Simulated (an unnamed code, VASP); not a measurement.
# Mg2TaIr2: VASP beside the unnamed code

```
Mg Ta Ir
1.0
    -1.96131    1.96131    5.14601
     1.96131   -1.96131    5.14601
     1.96131    1.96131   -5.14601
Mg Ta Ir
2 1 2
Direct
  0.25000 0.75000 0.50000
  0.75000 0.25000 0.50000
  0.00000 0.00000 0.00000
  0.62600 0.62600 0.00000
  0.37400 0.37400 0.00000
```

Alike in both runs: task relaxation of cell and atoms; functional PBE; k mesh 6 × 6 × 6; occupations gaussian, width 0.1 eV; no spin polarisation.

|  | VASP | unnamed code |
| --- | --- | --- |
| version | VASP 6.6.1 | unnamed code |
| potentials or method | VASP PAW PBE potentials, release 64 (Mg, Ta_pv, Ir) | scalar-relativistic, plane waves, PAW |
| plane-wave cutoff (eV) | 600 | 420 |
| valence electrons in the cell | 33 | 67 |

VASP gave:

```
gap on the k mesh at the Fermi level, each at its own relaxed structure (eV)  : none
relaxed volume (Å³/atom)                                                      : 17.02
relaxed length of the cell vector where the two differ most in proportion (Å) : 7.271
```

Problem. Which values does the unnamed code return?

Solution. gap on the k mesh at the Fermi level, each at its own relaxed structure (eV): none; relaxed volume (Å³/atom): 16.99; relaxed length of the cell vector where the two differ most in proportion (Å): 7.276.

A gap of «none» marks a metal or a gap that the smearing closes. VASP's potentials hold 33 valence electrons a cell and the unnamed code's 67, so a difference there can come from the potentials and not from the codes.

The k mesh is coarse, so the values compare programs but aren't converged. Neither program's run includes spin-orbit coupling.

Time and hardware:

|  | VASP | unnamed code |
| --- | --- | --- |
| wall time | not given | 85 s |
| run on | 1 core | 1 thread |
| processor | Intel Xeon 6975P-C (Granite Rapids) | Arm Neoverse V1 |
| launch command | `mpirun -np 1 vasp_std > vasp.out` | `dft run input.yaml --threads 1 --pin off --max-ram 2560MiB --backend cpu --events-out ev --progress --plain --runs-dir out` |

Each time is that of a single run on a host shared with other jobs, which can slow it. The unnamed code's time covers its whole relaxation, of 15 steps. The unnamed code was a development build.
